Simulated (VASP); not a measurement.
Set up this calculation in VASP 6.6.1, as the native input.

```yaml
Task: single point
Functional: PBE
Potentials_or_basis: VASP PAW PBE potentials, release 64 (W_sv, Ta_pv)
Cutoff: 400 eV
k_mesh: 1 × 1 × 1
Occupations: methfessel-paxton, width 0.1 eV
Spin: no spin polarisation
Dipole_correction: no
Further_INCAR_settings: LREAL = Auto; ALGO = Normal; EDIFF = 1e-06; NBANDS = 236
```

The structure of TaW30 (a cell with a defect) lies in POSCAR:

```
TaW30
1.0
    0.0000000000      6.3684112200      6.3684112200
    6.3684112200      0.0000000000      6.3684112200
    6.3684112200      6.3684112200      0.0000000000
W Ta
30 1
Direct
   -0.0016114308     -0.0018050400     -0.0016443806
    0.1251993574      0.1250263493      0.1251933269
    0.2523482436      0.2521804897      0.2523483990
   -0.0012106482     -0.0013725839      0.5038878676
    0.1260973884      0.1259325476      0.6235096043
    0.2517554831      0.2515864992      0.7436925551
    0.3744436616      0.3742075676      0.8764571190
   -0.0012004709      0.5036955955     -0.0012016179
    0.1261104579      0.6233129200      0.1261047860
    0.2517803115      0.7435080743      0.2517634514
    0.3744100439      0.8762731181      0.3744018437
    0.0067825896      0.4975979331      0.4977716587
    0.1233368876      0.6242631077      0.6244435856
    0.2460493210      0.7508709790      0.7510540890
    0.3750119876      0.8747446388      0.8749633758
    0.5038937045     -0.0013763052     -0.0012184612
    0.6235123006      0.1259373668      0.1260909773
    0.7437132426      0.2515861343      0.2517429246
    0.8764517600      0.3742158988      0.3744388488
    0.4977744243      0.0066157228      0.4977726528
    0.6244509389      0.1231391751      0.6244358895
    0.7510528141      0.2458680090      0.7510637669
    0.8749378755      0.3748368086      0.8749280097
    0.4977623069      0.4975893298      0.0068083060
    0.6244561039      0.6242571006      0.1233373916
    0.7510577121      0.7508930728      0.2460584555
    0.8749837278      0.8747573403      0.3749866418
    0.6255266468      0.6253599756      0.6255381086
    0.7510450054      0.7508604638      0.7510334653
    0.8748356168      0.8746620450      0.8748268128
    0.4960674349      0.4958685151      0.4960721929
```

These files were run (other wordings do the same):

INCAR

```
ALGO     = Normal         # electronic algorithm
EDIFF    = 1E-6           # SCF threshold, eV
ENCUT    = 400            # plane-wave cutoff, eV
GGA      = PE             # functional
GGA_COMPAT= F            
ISIF     = 2              # what is computed and relaxed
ISMEAR   = 1              # smearing method
LASPH    = T              # aspherical terms in the spheres
LCHARG   = F              # write CHGCAR
LREAL    = Auto         
LWAVE    = F              # write WAVECAR
NBANDS   = 236            # bands
NELM     = 120            # most SCF steps
PREC     = Accurate       # precision mode
SIGMA    = 0.1            # smearing width, eV
```

KPOINTS

```
k-points
0
Gamma
  1 1 1
```

Potentials or basis: VASP PAW PBE potentials, release 64 (W_sv, Ta_pv).

The run is started by

```sh
$ cat potpaw_PBE.64/W_sv/POTCAR potpaw_PBE.64/Ta_pv/POTCAR > POTCAR
$ mpirun -np 1 vasp_gam > vasp.out
```

Results of the run:

```
Pressure               : -13.1 GPa
Largest force          : 0.033 eV/Å
Band gap on the k mesh : zero (an odd number of electrons rules out a gap without spin polarisation)
```

Caveat: the k points lie up to 0.85 Å⁻¹ apart, too coarse for converged energies and pressures of a metal; spin-orbit coupling is left out, which moves the levels of the heavy elements.

Run time: 8 min on 1 thread of Intel Xeon 8259CL, with other jobs on the host, peak memory 0.49 GiB.
